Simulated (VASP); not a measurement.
A run of VASP 6.6.1 is set up as follows.

File INCAR:

```
PREC     = Accurate       # precision mode
ENCUT    = 400            # plane-wave cutoff, eV
EDIFF    = 1E-6           # SCF threshold, eV
ISMEAR   = -1             # smearing method
SIGMA    = 0.05           # smearing width, eV
LREAL    = False          # projectors in reciprocal space
LASPH    = True           # aspherical terms in the spheres
NELM     = 120            # most SCF steps
ALGO     = Normal         # electronic algorithm
ISIF     = 2              # what is computed and relaxed
LWAVE    = False          # write WAVECAR
LCHARG   = True           # write CHGCAR
GGA      = PS             # functional
LELF     = True           # ELF
LVHAR    = True         
NBANDS   = 36             # bands
GGA_COMPAT= False
```

Contents of KPOINTS:

```
regular mesh
0
Gamma
  6 6 3
```

POSCAR

```
CdTe
1.0
    3.2194050000     -3.2194050000      0.0000000000
    0.0000000000      3.2194050000     -3.2194050000
    6.5271270000      6.5271270000      6.5271270000
Cd Te
3 3
Direct
    0.0000000000      0.0000000000      0.0000000000
    0.3333330000      0.6666670000      0.3333330000
    0.6666670000      0.3333330000      0.6666670000
    0.0000000000      0.0000000000      0.2500000000
    0.3333330000      0.6666670000      0.5833330000
    0.6666670000      0.3333330000      0.9166670000
```

Potentials or basis: VASP PAW PBE potentials, release 64 (Cd, Te).

The run is started by

```sh
$ cat potpaw_PBE.64/Cd/POTCAR potpaw_PBE.64/Te/POTCAR > POTCAR
$ mpirun -np 1 vasp_std > vasp.out
```

Task: Estimate the largest force.

Result: 0.095 eV/Å.

Task: What does it give for the pressure?

Result: 0.3 GPa.

Forces in eV/Å, atoms in the order of the input:
```
Cd   0.055  0.055  0.055
Cd   0.055  0.055  0.055
Cd   0.055  0.055  0.055
Te  -0.055 -0.055 -0.055
Te  -0.055 -0.055 -0.055
Te  -0.055 -0.055 -0.055
```

Caveat: the PAW data sets were made with another functional, which shifts forces and pressure a little.

Timing: the PBEsol single point behind this (6 atoms in its input) needed 85 s of wall time on one MPI rank of Intel Xeon 8481C. The host was shared with other jobs.
